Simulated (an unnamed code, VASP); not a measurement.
**BN: VASP beside the unnamed code**

Contents of INCAR:

```
SYSTEM = BN
PREC = Accurate ; ENCUT = 600
EDIFF = 1E-6 ; ISMEAR = 0
SIGMA = 0.1 ; LREAL = .False.
LASPH = .True. ; NELM = 80
ALGO = Normal ; ISIF = 3
LWAVE = .False. ; LCHARG = .False.
GGA = PS ; IBRION = 2
NSW = 80 ; EDIFFG = -0.05
```

File KPOINTS:

```
Automatic mesh
0
Gamma
  8 8 8
  0 0 0
```

The input POSCAR:

```
BN
1.0
    0.0000000000      2.1439475948      2.1439475948
    2.1439475948      0.0000000000      2.1439475948
    2.1439475948      2.1439475948      0.0000000000
B N
1 1
Direct
    0.0000000000      0.0000000000      0.0000000000
    0.7500000000      0.7500000000      0.7500000000
```

Input for the unnamed code:

```yaml
crystal:
  lattice:
    - [0.0, 2.1439475948, 2.1439475948]
    - [2.1439475948, 0.0, 2.1439475948]
    - [2.1439475948, 2.1439475948, 0.0]
  atoms:
    - { symbol: B, position: [0.0, 0.0, 0.0] }
    - { symbol: "N", position: [0.75, 0.75, 0.75] }
basis:
  ecutwfc: 420
kpoints:
  mp_grid: { grid: [8, 8, 8] }
hamiltonian:
  xc: pbesol
scf:
  occupations: { method: gaussian, width: 0.1 }
output:
  forces: true
  stress: true
  eigenvalues: true
relax:
  adjacent_minimum: "off"
  f_tol: 0.05
  max_steps: 60
  cell: { stress_tol: 0.5 }
```

Alike in both runs: task relaxation of cell and atoms; functional PBEsol; k mesh 8 × 8 × 8; occupations gaussian, width 0.1 eV; no spin polarisation.

|  | VASP | unnamed code |
| --- | --- | --- |
| version | VASP 6.6.1 | unnamed code |
| potentials or method | VASP PAW PBE potentials, release 64 (B, N), cutoff 600 eV | scalar-relativistic, plane waves, PAW |
| valence electrons in the cell | 8 | 8 |

VASP gave:

| Property | Result |
| --- | --- |
| gap on the k mesh at the Fermi level, each at its own relaxed structure (eV) | 4.28 |
| relaxed volume (Å³/atom) | 5.85 |
| relaxed cell length with the largest relative difference (Å) | 2.548 |

Task: What did the unnamed code give for the same quantities?

Result: gap on the k mesh at the Fermi level, each at its own relaxed structure (eV): 4.30; relaxed volume (Å³/atom): 5.86; relaxed cell length with the largest relative difference (Å): 2.550.

VASP's potentials were made for PBE, not for PBEsol.

Noted on VASP's run: the volume moved by over 15 %.

How long it took:

|  | VASP | unnamed code |
| --- | --- | --- |
| wall time | not given | 2 s |
| run on | 1 core | 1 thread |
| processor | Intel Xeon Platinum 8488C (Sapphire Rapids) | AMD EPYC 9R45 (Zen 5) |
| launch command | `mpirun -np 1 vasp_std > vasp.out` | `dft run input.yaml --threads 1 --pin off --max-ram 2560MiB --backend cpu --events-out ev --progress --plain --runs-dir out` |

Each time is that of a single run on a shared host, so it is rough. The unnamed code's time covers its whole relaxation, of 8 steps. The unnamed code was a development build. These times show the scale of the cost.
